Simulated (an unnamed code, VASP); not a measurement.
P3O2 in VASP and in the unnamed code

The input INCAR:

```
SYSTEM = P3O2
  ALGO = Normal
  EDIFF = 1E-7
  EDIFFG = -0.01
  ENCUT = 600
  GGA = PE
  IBRION = 2
  ISIF = 3
  ISMEAR = 0
  LASPH = .True.
  LCHARG = .False.
  LREAL = .False.
  LWAVE = .False.
  NELM = 80
  NSW = 100
  PREC = Accurate
  SIGMA = 0.1
```

The input KPOINTS:

```
k-points
0
Gamma
  12 12 12
  0 0 0
```

Contents of POSCAR:

```
P3O2
1.0
    3.0922619708      1.7853182813      1.7260573339
   -3.0922619708      1.7853182813      1.7260573339
    0.0000000000     -3.5706365625      1.7260573339
P O
3 2
Direct
    0.0000000000      0.5000000000      0.0000000000
    0.0000000000      0.0000000000      0.5000000000
    0.5000000000      0.0000000000      0.0000000000
    0.7383720214      0.7383720214      0.7383720214
    0.2616279786      0.2616279786      0.2616279786
```

Input for the unnamed code:

```yaml
crystal:
  lattice:
    - [3.0922619708, 1.7853182813, 1.7260573339]
    - [-3.0922619708, 1.7853182813, 1.7260573339]
    - [0.0, -3.5706365625, 1.7260573339]
  atoms:
    - { symbol: P, position: [0.0, 0.5, 0.0] }
    - { symbol: P, position: [0.0, 0.0, 0.5] }
    - { symbol: P, position: [0.5, 0.0, 0.0] }
    - { symbol: O, position: [0.7383720214, 0.7383720214, 0.7383720214] }
    - { symbol: O, position: [0.2616279786, 0.2616279786, 0.2616279786] }
basis:
  ecutwfc: 420
kpoints:
  mp_grid: { grid: [12, 12, 12] }
hamiltonian:
  xc: pbe
scf:
  occupations: { method: gaussian, width: 0.1 }
output:
  forces: true
  stress: true
  eigenvalues: true
relax:
  adjacent_minimum: "off"
  f_tol: 0.01
  max_steps: 80
  cell: { stress_tol: 0.05 }
```

Alike in both runs: task relaxation of cell and atoms; functional PBE; k mesh 12 × 12 × 12; occupations gaussian, width 0.1 eV; no spin polarisation.

|  | VASP | unnamed code |
| --- | --- | --- |
| version | VASP 6.6.1 | unnamed code |
| potentials or method | VASP PAW PBE potentials, release 64 (P, O) | scalar-relativistic, plane waves, PAW |
| plane-wave cutoff (eV) | 600 | 420 |
| valence electrons in the cell | 27 | 27 |

|  | VASP | unnamed code | unnamed code less VASP |
| --- | --- | --- | --- |
| gap on the k mesh at the Fermi level, each at its own relaxed structure (eV) | none | none | - |
| relaxed volume (Å³/atom) | 11.37 | 11.41 | +0.040 |
| relaxed length of the cell vector where the two differ most in proportion (Å) | 3.960 | 3.964 | +0.0043 |

A gap of «none» marks a metal or a gap that the smearing closes.

Time and hardware:

|  | VASP | unnamed code |
| --- | --- | --- |
| wall time | not given | 47 s |
| run on | 1 core | 1 thread |
| processor | Intel Xeon Platinum 8488C (Sapphire Rapids) | Arm Neoverse V2 |
| launch command | `mpirun -np 1 vasp_std > vasp.out` | `dft run input.yaml --threads 1 --pin off --max-ram 2560MiB --backend cpu --events-out ev --progress --plain --runs-dir out` |

Each run was timed once on a shared host, so it is rough. The unnamed code's time covers its whole relaxation, of 5 steps. The unnamed code was a development build. These times show the scale of the cost.
